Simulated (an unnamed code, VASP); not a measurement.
## InSe2 in VASP and in the unnamed code

```
In Se
1.0
     3.57640    0.00000    0.00000
     0.00000    3.57640    0.00000
     0.00000    0.00000   10.12184
In Se
2 4
Direct
  0.00000 0.50000 0.70359
  0.50000 0.00000 0.29641
  0.00000 0.50000 0.36579
  0.50000 0.00000 0.63421
  0.00000 0.00000 0.00000
  0.50000 0.50000 0.00000
```

Change from the starting cell: strain -0.080 along x and y, +0.040 along z, atoms carried along.

Alike in both runs: task single point; functional PBE; k mesh 12 × 12 × 6; occupations gaussian, width 0.15 eV; no spin polarisation.

```csv
,VASP,unnamed code
version,VASP 6.6.1,unnamed code
potentials or method,"VASP PAW PBE potentials, release 64 (In_d, Se)","scalar-relativistic, plane waves, PAW"
plane-wave cutoff (eV),520,420
valence electrons in the cell,50,90
```

VASP gave:

```
gap on the k mesh at the Fermi level (eV)                     : none
pressure (GPa)                                                : 16.7
traceless stress, the component that is largest in VASP (GPa) : -15.57
rms of the force components (eV/Å)                            : 0.368
```

Task: Estimate the unnamed code's values.

Result: gap on the k mesh at the Fermi level (eV): none; pressure (GPa): 16.6; traceless stress, the component that is largest in VASP (GPa): -15.49; rms of the force components (eV/Å): 0.366.

Atom by atom the forces differ by 0.002 eV/Å (rms over components). A gap of «none» marks a metal or a gap that the smearing closes. VASP's potentials hold 50 valence electrons a cell and the unnamed code's 90, so a difference there can come from the potentials and not from the codes.

Cost of the runs:

|  | VASP | unnamed code |
| --- | --- | --- |
| wall time | not given | 7.3 s |
| run on | 1 core | 2 threads |
| processor | AMD EPYC 7R13 (Zen 3) | AMD EPYC 9R45 (Zen 5) |
| launch command | `mpirun -np 1 vasp_std > vasp.out` | `dft run input.yaml --threads 2 --pin off --max-ram 5120MiB --backend cpu --events-out ev --progress --plain --runs-dir out` |

Each run was timed once on a shared host, so it is rough. A time includes anything else that the run computed. The unnamed code was a development build. These times show the scale of the cost.
